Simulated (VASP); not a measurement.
B18SeN17 (a cell with a defect), 36 atoms in the cell. The cell holds a defect, 36 atoms: a = 7.465 Å, b = 7.465 Å, c = 6.495 Å, α = 90.00°, β = 90.00°, γ = 120.00°. 

| Quantity | Value |
| --- | --- |
| Program | VASP 6.6.1 |
| Task | single point |
| Functional | PBE |
| Potentials or basis | VASP PAW PBE potentials, release 64 (B, N, Se) |
| Cutoff | 520 eV |
| k mesh | 1 × 1 × 1, shifted |
| Occupations | gaussian, width 0.01 eV |
| Spin | no spin polarisation |
| Dipole correction | no |
| Charge | -1 |
| Further INCAR settings | LREAL = Auto; ALGO = Normal; EDIFF = 1e-06; NBANDS = 96; NELECT = 146.0 |

Potentials or basis: VASP PAW PBE potentials, release 64 (B, N, Se).

Command:

```console
$ cat potpaw_PBE.64/B/POTCAR potpaw_PBE.64/N/POTCAR potpaw_PBE.64/Se/POTCAR > POTCAR
$ mpirun -np 1 vasp_std > vasp.out
```

Hardware: 1 thread of Intel(R) Xeon(R) Processor (Emerald Rapids), on a shared host.

Problem. How long does it take, and how much memory?

Solution. It took 5.2 min on 1 thread of Intel(R) Xeon(R) Processor (Emerald Rapids), on a shared host, peak memory 0.44 GiB. Counts: scf iterations 16, k points 6.
